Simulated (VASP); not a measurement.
The system is Tb4WO.

```
Tb W O
1.0
     3.49908    0.00000    0.00000
    -1.74954    3.03029    0.00000
     0.00000    0.00000   13.24594
Tb W O
4 1 1
Direct
  0.33333 0.66667 0.87803
  0.33333 0.66667 0.37132
  0.66667 0.33333 0.62868
  0.66667 0.33333 0.12197
  0.00000 0.00000 0.50000
  0.00000 0.00000 0.00000
```

The cell was generated, and may not be a known phase.

```yaml
Program: VASP 6.6.1
Task: relaxation of cell and atoms
Functional: PBE
Potentials_or_basis: VASP PAW PBE potentials, release 64 (Tb_3, W_sv, O), 4f in core
Cutoff: 600 eV
k_mesh: 5 × 5 × 2
Occupations: gaussian, width 0.2 eV
Spin: no spin polarisation
```

At the start: pressure 7.4 GPa; volume 23.41 Å³/atom.

Problem. Where does the relaxation end?

Solution. Over 10 steps the energy falls by 317.3 meV/atom and the volume is 23.36 Å³/atom (-0.2 %); space group P-3m1 (No. 164, to 0.1 Å) before and after.

The path:
```csv
step,energy change (eV),largest force (eV/Å),pressure (GPa),volume (Å³)
1,0.0000,4.0757,7.36,140.45
2,-0.8282,1.2361,-6.77,163.46
3,-0.9146,1.2823,-4.12,157.12
4,-1.4763,1.0049,-2.41,148.72
5,-1.8438,0.2864,2.86,135.35
6,-1.8485,0.3581,2.11,136.70
7,-1.8966,0.2073,-0.65,141.25
8,-1.8983,0.2128,-0.24,140.51
9,-1.9033,0.0802,0.06,140.27
10,-1.9038,0.0672,0.24,140.15
```

Final structure:
```
Tb W O
1.0
     3.47757    0.00000    0.00000
    -1.73879    3.01166    0.00000
     0.00000    0.00000   13.38202
Tb W O
4 1 1
Direct
  0.33333 0.66667 0.89738
  0.33333 0.66667 0.33649
  0.66667 0.33333 0.66351
  0.66667 0.33333 0.10262
  0.00000 0.00000 0.50000
  0.00000 0.00000 0.00000
```

Caveat: the k points lie up to 0.42 Å⁻¹ apart in the final cell; the run has no spin polarisation; the relaxation stopped at a loose force limit of 0.08 eV/Å, so its end isn't a converged minimum.

Cost: the PBE cell relaxation behind this (6 atoms in its input) took 11 min on one MPI rank of AMD EPYC 7R43 (Zen 3). Launch command: `mpirun -np 1 vasp_std > vasp.out`. The host was shared with other jobs.
